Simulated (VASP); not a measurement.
A run of VASP 6.6.1 is set up as follows.

File INCAR:

```
SYSTEM = WS2
PREC     = Accurate       ! precision mode
ENCUT    = 520            ! plane-wave cutoff, eV
EDIFF    = 1E-6           ! SCF threshold, eV
ISMEAR   = 0              ! smearing method
SIGMA    = 0.05           ! smearing width, eV
LREAL    = .False.        ! projectors in reciprocal space
LASPH    = .True.         ! aspherical terms in the spheres
NELM     = 80             ! most SCF steps
ALGO     = Normal         ! electronic algorithm
ISIF     = 2              ! what is computed and relaxed
LWAVE    = .False.        ! write WAVECAR
LCHARG   = .True.         ! write CHGCAR
LELF     = .True.         ! ELF
LVHAR    = .True.       
NBANDS   = 35             ! bands
```

File KPOINTS:

```
regular mesh
0
Gamma
  12 12 1
  0 0 0
```

The input POSCAR:

```
WS2
1.0
    3.1254814156      0.0000000000      0.0000000000
   -1.5627407078      2.7067463050      0.0000000000
    0.0000000000      0.0000000000     33.9062205958
W S
2 4
Direct
    0.2532841054      0.6776231597      0.0141986266
    0.4133825612      0.6557101736      0.4858013734
    0.5422273174      0.4119603677      0.4529561493
    0.7911060159      0.2547062989      0.9549917713
    0.7083858314      0.3174007506      0.0429909511
    0.6249475019      0.3492659161      0.5490611283
```

Potentials or basis: VASP PAW LDA potentials, release 64 (W_sv, S).

The run is started by

```sh
$ cat potpaw_LDA.64/W_sv/POTCAR potpaw_LDA.64/S/POTCAR > POTCAR
$ mpirun -np 1 vasp_std > vasp.out
```

Question: What does it give for the band gap on the k mesh?

Answer: Zero (bands 26 and 27 overlap by 0.94 eV).

Question: Estimate the largest force.

Answer: 68.164 eV/Å.

Forces on the atoms (eV/Å):
```
W    12.667   5.052 -16.066
W   -34.350  28.025  51.779
S    34.351 -28.535 -49.536
S     0.023   0.235   0.485
S   -12.690  -5.287  15.580
S    -0.001   0.509  -2.241
```

Caveat: atoms lie so close that the PAW spheres overlap strongly, which falsifies energies and pressures; there is no dipole correction, which matters where the two faces differ; spin-orbit coupling is left out, which moves the levels of the heavy elements.

Run time: the LDA single point behind this (6 atoms in its input) took 19 min on one MPI rank of Intel Xeon 6975P-C (Granite Rapids). The host was shared, so the time is rough.
